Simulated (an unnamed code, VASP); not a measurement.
## P3O2 in VASP and in the unnamed code

INCAR

```
ALGO     = Normal         # electronic algorithm
EDIFF    = 1E-7           # SCF threshold, eV
EDIFFG   = -0.04          # ionic threshold
ENCUT    = 1340           # plane-wave cutoff, eV
GGA      = PE             # functional
GGA_COMPAT= False        
IBRION   = 2              # ionic algorithm
ISIF     = 3              # what is computed and relaxed
ISMEAR   = 0              # smearing method
LASPH    = True           # aspherical terms in the spheres
LCHARG   = False          # write CHGCAR
LREAL    = False          # projectors in reciprocal space
LWAVE    = False          # write WAVECAR
NELM     = 120            # most SCF steps
NELMIN   = 4            
NSW      = 90             # ionic steps
PREC     = Accurate       # precision mode
SIGMA    = 0.1            # smearing width, eV
```

Contents of KPOINTS:

```
k-points
0
Gamma
  6 6 4
```

File POSCAR:

```
P3O2
1.0
    3.6460123318      0.0000000000      0.0000000000
   -1.8230061659      3.1575393018      0.0000000000
    0.0000000000      0.0000000000      5.6726029426
P O
3 2
Direct
    0.0000000000      0.0000000000      0.0000000000
    0.3333333333      0.6666666667      0.6450000000
    0.6666666667      0.3333333333      0.3550000000
    0.3333333333      0.6666666667      0.2450000000
    0.6666666667      0.3333333333      0.7550000000
```

Input for the unnamed code:

```yaml
crystal:
  lattice:
    - [3.6460123318, 0.0, 0.0]
    - [-1.8230061659, 3.1575393018, 0.0]
    - [0.0, 0.0, 5.6726029426]
  atoms:
    - { symbol: P, position: [0.0, 0.0, 0.0] }
    - { symbol: P, position: [0.3333333333, 0.6666666667, 0.645] }
    - { symbol: P, position: [0.6666666667, 0.3333333333, 0.355] }
    - { symbol: O, position: [0.3333333333, 0.6666666667, 0.245] }
    - { symbol: O, position: [0.6666666667, 0.3333333333, 0.755] }
basis:
  ecutwfc: 420
kpoints:
  mp_grid: { grid: [6, 6, 4] }
hamiltonian:
  xc: pbe
scf:
  occupations: { method: gaussian, width: 0.1 }
  lower_state_search: "off"
output:
  forces: true
  stress: true
  eigenvalues: true
relax:
  adjacent_minimum: "off"
  f_tol: 0.04
  max_steps: 70
  cell: { stress_tol: 0.4 }
```

Alike in both runs: task relaxation of cell and atoms; functional PBE; k mesh 6 × 6 × 4; occupations gaussian, width 0.1 eV; no spin polarisation.

|  | VASP | unnamed code |
| --- | --- | --- |
| version | VASP 6.6.1 | unnamed code |
| potentials or method | VASP PAW PBE potentials, release 64 (P, O_h) | scalar-relativistic, plane waves, PAW |
| plane-wave cutoff (eV) | 1340 | 420 |
| valence electrons in the cell | 27 | 27 |

VASP gave:

* gap on the k mesh at the Fermi level, each at its own relaxed structure (eV): none
* relaxed volume (Å³/atom): 13.94
* relaxed length of the cell vector where the two differ most in proportion (Å): 8.538

Q: Estimate the unnamed code's values.

A: gap on the k mesh at the Fermi level, each at its own relaxed structure (eV): none; relaxed volume (Å³/atom): 17.53; relaxed length of the cell vector where the two differ most in proportion (Å): 10.854.

A gap of «none» marks a metal or a gap that the smearing closes. One of these differences is far larger than is usual between the two programs; its cause wasn't traced.

How long it took:

- unnamed code: 65 s of wall time on 1 thread of an Arm Neoverse V2, started by `dft run input.yaml --threads 1 --pin off --max-ram 2560MiB --backend cpu --events-out ev --progress --plain --runs-dir out`.

Each run was timed once on a host shared with other jobs, which can slow it. The unnamed code's time covers its whole relaxation, of 34 steps. The unnamed code was a development build.
